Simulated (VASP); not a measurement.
# MgO in VASP: a series of runs, part 2 of 2

VASP 6.6.1. The steps go on from the part before.

### Step 4. Single point, r2SCAN+D3(BJ)

File POSCAR:

```
MgO
1.0
    3.2945171183      0.0000000000      0.0000000000
   -1.6472585592      2.8531355176      0.0000000000
    0.0000000000      0.0000000000     17.5000000000
Mg O
2 2
Direct
    0.3333333333      0.6666666667      0.2571428571
    0.8888888889      0.1111111111      0.4725714286
    0.6666666667      0.3333333333      0.2571428571
    0.5555555556      0.4444444444      0.4725714286
```

File INCAR.step1:

```
PREC     = Accurate       # precision mode
ENCUT    = 580            # plane-wave cutoff, eV
ISMEAR   = 0              # smearing method
SIGMA    = 0.05           # smearing width, eV
LREAL    = F              # projectors in reciprocal space
LASPH    = T              # aspherical terms in the spheres
NELM     = 120            # most SCF steps
LDIPOL   = T            
IDIPOL   = 3            
DIPOL    = 0.5 0.5 0.365
NBANDS   = 16             # bands
GGA      = PE             # functional
ALGO     = Normal         # electronic algorithm
EDIFF    = 1E-5           # SCF threshold, eV
LWAVE    = T              # write WAVECAR
LCHARG   = F              # write CHGCAR
GGA_COMPAT= F            
NELMDL   = -8
```

File INCAR.step2:

```
PREC     = Accurate       # precision mode
ENCUT    = 580            # plane-wave cutoff, eV
EDIFF    = 1E-6           # SCF threshold, eV
ISMEAR   = 0              # smearing method
SIGMA    = 0.05           # smearing width, eV
LREAL    = F              # projectors in reciprocal space
LASPH    = T              # aspherical terms in the spheres
NELM     = 120            # most SCF steps
ALGO     = Normal         # electronic algorithm
ISIF     = 2              # what is computed and relaxed
LWAVE    = F              # write WAVECAR
LCHARG   = F              # write CHGCAR
LDIPOL   = T            
IDIPOL   = 3            
DIPOL    = 0.5 0.5 0.365
METAGGA  = R2SCAN         # meta-GGA
LMIXTAU  = T            
IVDW     = 12             # dispersion correction
VDW_S6   = 1.0          
VDW_S8   = 0.78981345   
VDW_A1   = 0.49484001   
VDW_A2   = 5.73083694   
NBANDS   = 16             # bands
ISTART   = 1            
GGA_COMPAT= F
```

File KPOINTS:

```
Automatic mesh
0
Gamma
  9 9 1
```

Potentials or basis: VASP PAW PBE potentials, release 64 (Mg, O).

Started as:

```sh
$ cat potpaw_PBE.64/Mg/POTCAR potpaw_PBE.64/O/POTCAR > POTCAR
$ cp INCAR.step1 INCAR
$ mpirun -np 1 vasp_std > vasp.out
$ cp INCAR.step2 INCAR
$ mpirun -np 1 vasp_std > vasp.out
```

OUTCAR:

```text
PREC = Accurate
   ENCUT = 580
   EDIFF = 1E-6
   ISMEAR = 0
   LREAL = F
   LASPH = T
   NELM = 120
   ISIF = 2
   METAGGA = R2SCAN
   IVDW = 12
   ISTART = 1
 IVDW          = 12

 ion  position               nearest neighbor table
   1  0.333  0.667  0.257-   3 1.90   3 1.90   3 1.90
   2  0.889  0.111  0.473-   4 1.90   4 1.90   4 1.90
   3  0.667  0.333  0.257-   1 1.90   1 1.90   1 1.90
   4  0.556  0.444  0.473-   2 1.90   2 1.90   2 1.90

  LATTYP: Found a hexagonal cell.
 ALAT       =     3.2945171183
 C/A-ratio  =     5.3118558416

  Lattice vectors:

 A1 = (   3.2945171183,   0.0000000000,   0.0000000000)
 A2 = (  -1.6472585592,   2.8531355176,   0.0000000000)
 A3 = (   0.0000000000,   0.0000000000,  17.5000000000)

Analysis of symmetry for initial positions (statically):
=====================================================================
 Subroutine PRICEL returns:
 Original cell was already a primitive cell.

 Routine SETGRP: Setting up the symmetry group for a
 hexagonal supercell.

 Subroutine GETGRP returns: Found  4 space group operations
 (whereof  2 operations were pure point group operations)
 out of a pool of 24 trial point group operations.

The static configuration has the point symmetry C_1h.
 The point group associated with its full space group is C_2h.

Analysis of symmetry for dynamics (positions and initial velocities):
=====================================================================
 Subroutine PRICEL returns:
 Original cell was already a primitive cell.

 Routine SETGRP: Setting up the symmetry group for a
 hexagonal supercell.

 Subroutine GETGRP returns: Found  4 space group operations
 (whereof  2 operations were pure point group operations)
 out of a pool of 24 trial point group operations.

The dynamic configuration has the point symmetry C_1h.
 The point group associated with its full space group is C_2h.

 Subroutine INISYM returns: Found  4 space group operations
 (whereof  2 operations are pure point group operations),
 and found     1 'primitive' translations

----------------------------------------------------------------------------------------

                                     Primitive cell

  volume of cell :     164.4948

  direct lattice vectors                    reciprocal lattice vectors
     3.294517118  0.000000000  0.000000000     0.303534620  0.175245794  0.000000000
    -1.647258559  2.853135518  0.000000000     0.000000000  0.350491589  0.000000000
     0.000000000  0.000000000 17.500000000     0.000000000  0.000000000  0.057142857

  length of vectors
     3.294517118  3.294517118 17.500000000     0.350491589  0.350491589  0.057142857

  position of ions in fractional coordinates (direct lattice)
     0.333333333  0.666666667  0.257142857
     0.888888889  0.111111111  0.472571429
     0.666666667  0.333333333  0.257142857
     0.555555556  0.444444444  0.472571429

  ion indices of the primitive-cell ions
   primitive index   ion index
                 1           1
                 2           2
                 3           3
                 4           4

[... 51 lines left out ...]
  0.444444  0.333333  0.000000      4.000000
   k-points           NKPTS =     25   k-points in BZ     NKDIM =     25   number of bands    NBANDS=     16
   number of dos      NEDOS =    301   number of ions     NIONS =      4
   total plane-waves  NPLWV = 109760
   dimension x,y,z NGX =    28 NGY =   28 NGZ =  140
   dimension x,y,z NGXF=    56 NGYF=   56 NGZF=  280
   ions per type =               2   2
   NGX,Y,Z   is equivalent  to a cutoff of  14.13, 14.13, 13.30 a.u.
   NGXF,Y,Z  is equivalent  to a cutoff of  28.26, 28.26, 26.60 a.u.
 SYSTEM =  unknown system
   PREC   = accura    normal or accurate (medium, high low for compatibility)
   ISTART =      1    job   : 0-new  1-cont  2-samecut
   ICHARG =      0    charge: 1-file 2-atom 10-const
   ISPIN  =      1    spin polarized calculation?
   LNONCOLLINEAR =      F non collinear calculations
   LSORBIT =      F    spin-orbit coupling
   LASPH  =      T    aspherical Exc in radial PAW
   ENCUT  =  580.0 eV  42.63 Ry    6.53 a.u.   6.47  6.47 34.36*2*pi/ulx,y,z
   NELM   =    120;   NELMIN=  2; NELMDL=  0     # of ELM steps
   EDIFF  = 0.1E-05   stopping-criterion for ELM
   LREAL  =      F    real-space projection
   EDIFFG = 0.1E-04   stopping-criterion for IOM
   NSW    =      0    number of steps for IOM
   IBRION =     -1    ionic relax: 0-MD 1-quasi-New 2-CG
   NFREE  =      0    steps in history (QN), initial steepest desc. (CG)
   ISIF   =      2    stress and relaxation
   ISYM   =      2    0-nonsym 1-usesym 2-fastsym
   POTIM  = 0.5000    time-step for ionic-motion
   TEBEG  =    0.0;   TEEND  =   0.0 temperature during run
   PSTRESS=    0.0 pullay stress
   NELECT =      16.0000    total number of electrons
   NUPDOWN=      -1.0000    fix difference up-down
   EMIN   =  10.00;   EMAX   =-10.00  energy-range for DOS
   EFERMI =   0.00;   METHOD = LEGACY
   ISMEAR =     0;   SIGMA  =   0.05  broadening in eV -4-tet -1-fermi 0-gaus
   EFERMI_NEDOS =   21; number of points for ismear=-14 and -15
   IALGO  =     38    algorithm
   IMIX   =      4    mixing-type and parameters
     AMIX     =   0.40;   BMIX     =  1.00
     AMIX_MAG =   1.60;   BMIX_MAG =  1.00
  volume/ion in A,a.u.               =      41.12       277.52
  Fermi-wavevector in a.u.,A,eV,Ry     =   0.752889  1.422753  7.712344  0.566841
  Thomas-Fermi vector in A             =   1.850203
   LORBIT       =      0    0 simple, 1 ext, 2 COOP (PROOUT), +10 PAW based schemes
   METAGGA = R2SCAN    functional components
   LHFCALC =     F    Hartree Fock is set to
   AEXX    =    0.0000 exact exchange contribution
   IVDW    =    12    specifies the selected vdW correction
   LEPSILON=     F    determine dielectric tensor
   LRPA    =     F    only Hartree local field effects (RPA)
 non-spin polarized calculation
 Gauss-broadening in eV      SIGMA  =   0.05
  energy-cutoff  :      580.00
  volume of cell :      164.49
 maximum number of plane-waves:      5277
 NGX is ok and might be reduce to    28
   NGX = 13   NGY = 13   NGZ = 69

 dipolmoment           0.000000      0.000000     -0.000000 electrons x Angstroem

 number of electron      15.9999999 magnetization

 dipolmoment           0.000000      0.000000      0.000000 electrons x Angstroem

 Free energy of the ion-electron system (eV)
  ---------------------------------------------------
  ext. energy  EPLUGINS =         0.00000000
  ---------------------------------------------------
  free energy    TOTEN  =       -29.98415881 eV

  energy without entropy =      -29.98415881  energy(sigma->0) =      -29.98415881

 E-fermi :  -3.6662     XC(G=0):  -3.7924

 val. band max:       -3.8757316504   @ k =   0.3333   0.3333   0.0000
 cond. band min:      -0.4760780361   @ k =   0.0000   0.0000   0.0000
 fundamental gap:      3.3996536143
 Fermi energy:        -3.6662361293

 k-point     1 :       0.0000    0.0000    0.0000
  band No.  band energies     occupation
      1     -20.3090      2.00000
      2     -20.2770      2.00000
      3      -5.3010      2.00000
      4      -4.6292      2.00000
      5      -4.3339      2.00000
      6      -4.3301      2.00000
[... 433 lines left out ...]
      3      -6.0168      2.00000
      4      -5.9221      2.00000
      5      -5.1513      2.00000
      6      -5.0913      2.00000
[... 8 lines left out ...]
     15       6.6947      0.00000
     16       7.3478      0.00000

 [... further k-points ...]

------------------------ aborting loop because EDIFF is reached ----------------------------------------

 vacuum level on the upper side and lower side of the slab       (xc-potential included)        -0.089        -0.089

 Edisp (eV)   -0.19613

 E8    (eV) :    -0.0621

  FORCE on cell =-STRESS in cart. coord.  units (eV):
  Direction    XX          YY          ZZ          XY          YZ          ZX
  --------------------------------------------------------------------------------------
  -------------------------------------------------------------------------------------
  Total      -1.35692    -1.28162    -0.31541     0.06521     0.11061    -0.19158
  in kB     -13.21638   -12.48299    -3.07205     0.63514     1.07732    -1.86598
  external pressure =       -9.59 kB  Pullay stress =        0.00 kB

 VOLUME and BASIS-vectors are now :
 -----------------------------------------------------------------------------
  energy-cutoff  :      580.00
  volume of cell :      164.49
      direct lattice vectors                 reciprocal lattice vectors
     3.294517118  0.000000000  0.000000000     0.303534620  0.175245794  0.000000000
    -1.647258559  2.853135518  0.000000000     0.000000000  0.350491589  0.000000000
     0.000000000  0.000000000 17.500000000     0.000000000  0.000000000  0.057142857

 POSITION                                       TOTAL-FORCE (eV/Angst)
 -----------------------------------------------------------------------------------
     -0.00000      1.90209      4.50000         0.014454     -0.008345      0.086795
      2.74543      0.31702      8.27000        -0.014454      0.008345     -0.086795
      1.64726      0.95105      4.50000         0.043681     -0.025219     -0.024315
      1.09817      1.26806      8.27000        -0.043681      0.025219      0.024315
 -----------------------------------------------------------------------------------
    total drift:                               -0.009751      0.005630      0.000108

  FREE ENERGIE OF THE ION-ELECTRON SYSTEM (eV)
  ---------------------------------------------------
  free  energy   TOTEN  =       -30.1802889524 eV

  energy  without entropy=      -30.1802889524  energy(sigma->0) =      -30.18028895

 vacuum level on the upper side and lower side of the slab         1.736         1.737
```

It took 4.8 min on 1 thread of Intel Xeon 8481C, shared host; peak memory 0.4 GiB.

Results:

| Item | Value |
| --- | --- |
| Free energy | -30.1803 eV |
| Largest force | 0.088 eV/Å |
| Band gap on the k mesh | 3.40 eV (least direct gap 3.84 eV) |
| Dispersion energy per atom | -0.049 eV |

Forces on the atoms (eV/Å):
```
Mg   0.014 -0.008  0.087
Mg  -0.014  0.008 -0.087
O    0.044 -0.025 -0.024
O   -0.044  0.025  0.024
```

Caveat: the PAW data sets were made with another functional, which shifts forces and pressure a little.

### Step 5. The runs side by side

| level | cell | cutoff (eV) | gap on the mesh (eV) | largest force (eV/Å) |
| --- | --- | --- | --- | --- |
| PBE+D3(BJ) | as given, atomic positions A | 520 | 2.81 | 0.10 |
| PBE+D3(BJ) | as given, atomic positions B | 520 | 3.03 | 0.06 |
| r2SCAN+D3(BJ) | as given, atomic positions C | 580 | 3.40 | 0.09 |

Alike in all rows: task single point; potentials or basis VASP PAW PBE potentials, release 64 (Mg, O); no spin polarisation; k mesh 9 × 9 × 1; smearing gaussian 0.05 eV.

Caveats: the PAW data sets were made with another functional, which shifts forces and pressure a little (at least some runs).

Total energies depend on the potentials used, so only differences within one code and one set of settings carry meaning.
